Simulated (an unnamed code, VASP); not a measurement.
**In2GaN3 in VASP and in the unnamed code**

INCAR

```
SYSTEM = In2GaN3
ALGO = Normal
EDIFF = 1E-6
ENCUT = 520
GGA = PE
ISIF = 2
ISMEAR = -1
LASPH = .TRUE.
LCHARG = .FALSE.
LREAL = .FALSE.
LWAVE = .FALSE.
NBANDS = 36
NELM = 80
PREC = Accurate
SIGMA = 0.02
```

The input KPOINTS:

```
k-points
0
G
  8 8 8
  0 0 0
```

POSCAR

```
In2GaN3
1.0
   -1.7019970555      1.7019970555      7.2994367359
    1.7019970555     -1.7019970555      7.2994367359
    1.7019970555      1.7019970555     -7.2994367359
Ga N In
1 3 2
Direct
    0.0000000000      0.0000000000      0.0000000000
    0.4292491012      0.9292491012      0.5000000000
    0.7500000000      0.2500000000      0.5000000000
    0.0707508988      0.5707508988      0.5000000000
    0.3393115165      0.3393115165      0.0000000000
    0.6606884835      0.6606884835      0.0000000000
```

Input for the unnamed code:

```yaml
crystal:
  lattice:
    - [-1.7019970555, 1.7019970555, 7.2994367359]
    - [1.7019970555, -1.7019970555, 7.2994367359]
    - [1.7019970555, 1.7019970555, -7.2994367359]
  atoms:
    - { symbol: Ga, position: [0.0, 0.0, 0.0] }
    - { symbol: "N", position: [0.4292491012, 0.9292491012, 0.5] }
    - { symbol: In, position: [0.3393115165, 0.3393115165, 0.0] }
    - { symbol: "N", position: [0.75, 0.25, 0.5] }
    - { symbol: In, position: [0.6606884835, 0.6606884835, 0.0] }
    - { symbol: "N", position: [0.0707508988, 0.5707508988, 0.5] }
kpoints:
  mp_grid: { grid: [8, 8, 8] }
hamiltonian:
  xc: pbe
scf:
  occupations: { method: fermi_dirac, width: 0.02 }
  n_extra_bands: 5
output:
  forces: true
  stress: true
  eigenvalues: true
```

Alike in both runs: task single point; functional PBE; k mesh 8 × 8 × 8; occupations fermi-dirac, width 0.02 eV; no spin polarisation.

|  | VASP | unnamed code |
| --- | --- | --- |
| version | VASP 6.6.1 | unnamed code |
| potentials or method | VASP PAW PBE potentials, release 64 (Ga_d, N, In_d) | plane waves, PAW |
| plane-wave cutoff (eV) | 520 | 420 |
| valence electrons in the cell | 54 | 54 |

|  | VASP | unnamed code | unnamed code less VASP |
| --- | --- | --- | --- |
| pressure (GPa) | 4.6 | 4.4 | -0.18 |
| rms of the force components (eV/Å) | 0.018 | 0.015 | -0.0028 |

Time and hardware:

|  | VASP | unnamed code |
| --- | --- | --- |
| wall time | not given | 5.9 s |
| run on | 1 core | 2 threads |
| processor | Intel Xeon 6975P-C (Granite Rapids) | Arm Neoverse V2 |
| launch command | `mpirun -np 1 vasp_std > vasp.out` | `dft run input.yaml --threads 2 --pin off --max-ram 3686MiB --backend cpu --events-out ev --progress --plain --runs-dir out` |

Each run was timed once on a host shared with other jobs, which can slow it. A time includes anything else that the run computed. The unnamed code was a development build. These times show the scale of the cost.
